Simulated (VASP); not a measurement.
Set up this calculation in VASP 6.6.1, as the native input.

* Task: single point
* Functional: PBE
* Potentials or basis: VASP PAW PBE potentials, release 64 (Ta_pv, As)
* Cutoff: 520 eV
* k mesh: 18 × 18 × 18
* Occupations: fermi-dirac, width 0.15 eV
* Spin: no spin polarisation
* Dipole correction: no
* Further INCAR settings: ALGO = Normal; EDIFF = 1e-06; NBANDS = 24

The structure of TaAs lies in POSCAR:

```
TaAs
1.0
   -1.7319944727      1.7319944727      5.8664873575
    1.7319944727     -1.7319944727      5.8664873575
    1.7319944727      1.7319944727     -5.8664873575
Ta As
2 2
Direct
    0.5001820309      1.0001820309      0.5000000000
    0.7501820309      0.7501820309      0.0000000000
    0.0824173891      0.5824173891      0.5000000000
    0.3324173891      0.3324173891      0.0000000000
```

One way to write it, as run:

INCAR

```
SYSTEM = TaAs
PREC = Accurate ; ENCUT = 520
EDIFF = 1E-6 ; ISMEAR = -1
SIGMA = 0.15 ; LREAL = .FALSE.
LASPH = .TRUE. ; NELM = 100
ALGO = Normal ; ISIF = 2
LWAVE = .FALSE. ; LCHARG = .FALSE.
GGA = PE ; NBANDS = 24
```

KPOINTS

```
regular mesh
0
G
  18 18 18
  0 0 0
```

Potentials or basis: VASP PAW PBE potentials, release 64 (Ta_pv, As).

Launch:

```bash
$ cat potpaw_PBE.64/Ta_pv/POTCAR potpaw_PBE.64/As/POTCAR > POTCAR
$ mpirun -np 1 vasp_std > vasp.out
```

It gave:

```yaml
Pressure: 0.4 GPa
Band_gap_on_the_k_mesh: zero (bands 16 and 17 overlap by 0.02 eV)
```

Caveat: spin-orbit coupling is left out, which moves the levels of the heavy elements.

Wall time 18 min on 1 thread of AMD EPYC 9R45 96-Core Processor (Zen 5), with other jobs on the host, peak memory 0.85 GiB.
